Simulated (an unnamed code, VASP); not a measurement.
**Se: VASP beside the unnamed code**

```
Se
1.0
     5.56503    3.21297    1.44619
    -5.56503    3.21297    1.44619
     0.00000   -6.42594    1.44619
Se
6
Direct
  0.28066 0.16251 0.91818
  0.91818 0.28066 0.16251
  0.16251 0.91818 0.28066
  0.71934 0.83749 0.08182
  0.08182 0.71934 0.83749
  0.83749 0.08182 0.71934
```

Change from the starting cell: volume scaled by 0.94, crystal datasets.

Alike in both runs: task electric field gradients; functional PBE; k mesh 6 × 6 × 6; occupations fermi-dirac, width 0.01 eV; no spin polarisation.

```csv
,VASP,unnamed code
version,VASP 6.6.1,unnamed code
potentials or method,"VASP PAW PBE potentials, release 64 (Se), cutoff 520 eV","all-electron PAW with datasets made for the crystal, scalar-relativistic"
```

The unnamed code gave:

```
gap on the k mesh at the Fermi level (eV)                     : 1.32
pressure (GPa)                                                : 6.8
traceless stress, the component that is largest in VASP (GPa) : -1.77
rms of the force components (eV/Å)                            : 0.713
size of Vzz on the site where it differs most (V/Å²)          : 561.1
```

Question: What did VASP give for the same quantities?

Answer: gap on the k mesh at the Fermi level (eV): 1.30; pressure (GPa): 7.0; traceless stress, the component that is largest in VASP (GPa): -1.85; rms of the force components (eV/Å): 0.746; size of Vzz on the site where it differs most (V/Å²): 537.6.

Atom by atom the forces differ by 0.033 eV/Å (rms over components). The unnamed code ran all-electron here, and VASP with PAW potentials.

How long it took:

- unnamed code: 9 s of wall time on 2 threads of an Intel Xeon Platinum 8488C (Sapphire Rapids), started by `dft run input.yaml --threads 2 --pin off --max-ram 6144MiB --backend cpu --events-out ev --progress --plain --runs-dir out`.

Each time is that of a single run on a shared host, so it is rough. A time includes anything else that the run computed. The unnamed code was a development build. These times show the scale of the cost.
